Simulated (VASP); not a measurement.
# TaRu2 (P-62m) in VASP: notebook, part 2 of 2

VASP 6.6.1. Earlier steps stand in the parts before.

## 5. Single point, PBE

This run uses another cell than the first one, of 15.23 Å³/atom.

INCAR reads:

```
PREC = Accurate ; ENCUT = 520
EDIFF = 1E-6 ; ISMEAR = 0
SIGMA = 0.1 ; LREAL = False
LASPH = True ; NELM = 60
ALGO = Fast ; ISIF = 2
LWAVE = False ; LCHARG = True
GGA = PE ; LELF = True
LVHAR = True ; NBANDS = 48
```

KPOINTS reads:

```
Automatic mesh
0
Gamma
  12 12 8
```

POSCAR reads:

```
TaRu2
1.0
    4.8949878353      0.0000000000      0.0000000000
   -2.4474939176      4.2391838166      0.0000000000
    0.0000000000      0.0000000000      4.4030817327
Ta Ru
2 4
Direct
    0.3333333333      0.6666666667      0.0000000000
    0.6666666667      0.3333333333      0.0000000000
    0.0000000000      0.0000000000      0.0000000000
    0.6756886480      0.6756886480      0.5000000000
    0.3243113520      0.0000000000      0.5000000000
    0.0000000000      0.3243113520      0.5000000000
```

Potentials or basis: VASP PAW PBE potentials, release 64 (Ta_pv, Ru_pv).

Launch:

```sh
$ cat potpaw_PBE.64/Ta_pv/POTCAR potpaw_PBE.64/Ru_pv/POTCAR > POTCAR
$ mpirun -np 1 vasp_std > vasp.out
```

OUTCAR:

```text
PREC = Accurate
   ENCUT = 520
   EDIFF = 1E-6
   ISMEAR = 0
   LREAL = False
   LASPH = True
   NELM = 60
   ISIF = 2
   GGA = PE

 ion  position               nearest neighbor table
   1  0.333  0.667  0.000-   5 2.75   5 2.75   6 2.75   6 2.75   4 2.75   4 2.75   3 2.83   2 2.83
                             2 2.83   3 2.83   3 2.83   2 2.83
   2  0.667  0.333  0.000-   6 2.75   6 2.75   5 2.75   5 2.75   4 2.75   4 2.75   3 2.83   1 2.83
                             1 2.83   3 2.83   3 2.83   1 2.83
   3  0.000  0.000  0.000-   6 2.71   6 2.71   5 2.71   5 2.71   4 2.71   4 2.71   1 2.83   2 2.83
                             1 2.83   2 2.83   2 2.83   1 2.83
[... 1439 lines left out ...]
  Total        0.0126839      0.0126839      0.0066697      0.0000000      0.0000000      0.0000000
  in kB        0.2224190      0.2224190      0.1169567      0.0000000      0.0000000      0.0000000
  external PRESSURE =       0.1872649 kB  Pullay stress =       0.0000000 kB

 VOLUME and BASIS-vectors are now :
 -----------------------------------------------------------------------------
  energy-cutoff  :      520.00
  volume of cell :       91.37
      direct lattice vectors                 reciprocal lattice vectors
     4.894987835  0.000000000  0.000000000     0.204290600  0.117947233  0.000000000
    -2.447493918  4.239183817  0.000000000     0.000000000  0.235894465  0.000000000
     0.000000000  0.000000000  4.403081733     0.000000000  0.000000000  0.227113658

 POSITION                                       TOTAL-FORCE (eV/Angst)
 -----------------------------------------------------------------------------------
     -0.00000      2.82612      0.00000        -0.000000     -0.000000     -0.000000
      2.44749      1.41306      0.00000        -0.000000     -0.000000     -0.000000
      0.00000      0.00000      0.00000        -0.000000     -0.000000     -0.000000
      1.65374      2.86437      2.20154         0.001909      0.003306      0.000000
      1.58750      0.00000      2.20154        -0.003818     -0.000000     -0.000000
     -0.79375      1.37482      2.20154         0.001909     -0.003306     -0.000000
 -----------------------------------------------------------------------------------
    total drift:                                0.000001      0.000001     -0.000000

  FREE ENERGIE OF THE ION-ELECTRON SYSTEM (eV)
  ---------------------------------------------------
  free  energy   TOTEN  =       -61.1278064168 eV

  energy  without entropy=      -61.0950746587  energy(sigma->0) =      -61.11144054
```

OSZICAR:

```text
N       E                     dE             d eps       ncg     rms          rms(c)
DAV:   1     0.942466006768E+03    0.94247E+03   -0.45415E+04  9136   0.176E+03
DAV:   2    -0.259544728569E+02   -0.96842E+03   -0.94142E+03  9704   0.555E+02
DAV:   3    -0.637192635591E+02   -0.37765E+02   -0.35792E+02 11208   0.106E+02
DAV:   4    -0.645530710289E+02   -0.83381E+00   -0.82949E+00 10304   0.143E+01
DAV:   5    -0.645777556954E+02   -0.24685E-01   -0.24679E-01 11768   0.217E+00    0.301E+01
RMM:   6    -0.620964828630E+02    0.24813E+01   -0.97520E+00  9126   0.171E+01    0.113E+01
RMM:   7    -0.618365366194E+02    0.25995E+00   -0.39160E+00  9669   0.802E+00    0.883E+00
RMM:   8    -0.611203999660E+02    0.71614E+00   -0.19404E+00  9309   0.703E+00    0.163E+00
RMM:   9    -0.611424675092E+02   -0.22068E-01   -0.31421E-01 10645   0.201E+00    0.136E+00
RMM:  10    -0.611274908144E+02    0.14977E-01   -0.72031E-02 11087   0.110E+00    0.391E-01
RMM:  11    -0.611274288092E+02    0.62005E-04   -0.17659E-02 10960   0.598E-01    0.187E-01
RMM:  12    -0.611277654671E+02   -0.33666E-03   -0.54660E-03 12539   0.243E-01    0.860E-02
RMM:  13    -0.611277958575E+02   -0.30390E-04   -0.77879E-04 11189   0.127E-01    0.430E-02
RMM:  14    -0.611277985177E+02   -0.26602E-05   -0.32647E-04 11974   0.688E-02    0.217E-02
RMM:  15    -0.611278026063E+02   -0.40886E-05   -0.80935E-05 11114   0.360E-02    0.769E-03
RMM:  16    -0.611278055562E+02   -0.29499E-05   -0.24330E-05 11007   0.151E-02    0.475E-03
RMM:  17    -0.611278064168E+02   -0.86065E-06   -0.22493E-06  6963   0.642E-03
   1 F= -.61127806E+02 E0= -.61111441E+02  d E =-.327318E-01
```

Run time: 12 min. Hardware: 1 thread of Oxide Virtual Turin-like, shared host; peak memory 0.4 GiB.

Results:

* Free energy: -61.1278 eV
* Pressure: 0.0 GPa
* Largest force: 0.004 eV/Å
* Band gap on the k mesh: zero (bands 39 and 40 overlap by 0.40 eV)

Forces on the atoms (eV/Å):
```
Ta   0.000  0.000  0.000
Ta   0.000  0.000  0.000
Ru   0.000  0.000  0.000
Ru   0.002  0.003  0.000
Ru  -0.004  0.000  0.000
Ru   0.002 -0.003  0.000
```

Caveat: spin-orbit coupling is left out, which moves the levels of the heavy elements.

## 6. The runs side by side

| task | cell | k mesh | cutoff (eV) | gap on the mesh (eV) | pressure (GPa) | largest force (eV/Å) |
| --- | --- | --- | --- | --- | --- | --- |
| single point | a = 4.803, b = 4.803, c = 4.354 Å, angles 90.0, 90.0, 120.0°, 6 atoms, atomic positions A | 6 × 6 × 4 | 520 | none | 14.1 | 0.73 |
| single point | a = 4.893, b = 4.893, c = 4.404 Å, angles 90.0, 90.0, 120.0°, 6 atoms, atomic positions B | 6 × 6 × 4 | 520 | none | 0.1 | 0.01 |
| relaxation of cell and atoms | relaxed from a = 4.803, b = 4.803, c = 4.354 Å, angles 90.0, 90.0, 120.0°, 6 atoms, atomic positions A | 6 × 6 × 4 | 600 | none | -0.3 | 0.01 |
| single point | a = 4.895, b = 4.895, c = 4.403 Å, angles 90.0, 90.0, 120.0°, 6 atoms, atomic positions C | 12 × 12 × 8 | 520 | none | 0.0 | - |

Alike in all rows: level PBE; potentials or basis VASP PAW PBE potentials, release 64 (Ta_pv, Ru_pv); no spin polarisation; smearing gaussian 0.1 eV.

Caveats: some runs use coarse meshes; spin-orbit coupling is left out, which moves the levels of the heavy elements.

Absolute energies hang on the potentials; compare differences alone.
